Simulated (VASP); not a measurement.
Input of a VASP 6.6.1 run:

Contents of INCAR:

```
  PREC = Accurate
  ENCUT = 500
  EDIFF = 1E-6
  ISMEAR = 0
  SIGMA = 0.2
  LREAL = F
  LASPH = T
  NELM = 120
  ALGO = Normal
  ISIF = 2
  LWAVE = F
  LCHARG = F
  GGA = PE
  NBANDS = 40
  GGA_COMPAT = F
```

Contents of KPOINTS:

```
Automatic mesh
0
Gamma
  5 5 3
```

Contents of POSCAR:

```
Sc5S
1.0
    5.1856222133      0.0000000000      0.0000000000
   -2.5928111066      4.4908805711      0.0000000000
    0.0000000000      0.0000000000      5.6115097744
Sc S
5 1
Direct
    0.3333333333      0.6666666667      0.7463829572
    0.3333333333      0.6666666667      0.2536170428
    0.6666666667      0.3333333333      0.2536170428
    0.6666666667      0.3333333333      0.7463829572
    0.0000000000      0.0000000000      0.5000000000
    0.0000000000      0.0000000000      0.0000000000
```

Potentials or basis: VASP PAW PBE potentials, release 64 (Sc_sv, S).

The run is started by

```bash
$ cat potpaw_PBE.64/Sc_sv/POTCAR potpaw_PBE.64/S/POTCAR > POTCAR
$ mpirun -np 1 vasp_std > vasp.out
```

Estimate the largest force.

0.019 eV/Å.

Predict the band gap on the k mesh.

zero (an odd number of electrons rules out a gap without spin polarisation).

Predict the pressure.

0.5 GPa.

Stress tensor (GPa, compression positive):
```
0.54 0.00 0.00
0.00 0.54 0.00
0.00 0.00 0.27
```

Caveat: the k points lie up to 0.37 Å⁻¹ apart, too coarse for converged energies and pressures of a metal.

The PBE single point behind this (6 atoms in its input) took 72 s on one MPI rank of Intel Xeon (Emerald Rapids). The host was shared, so the time is rough.
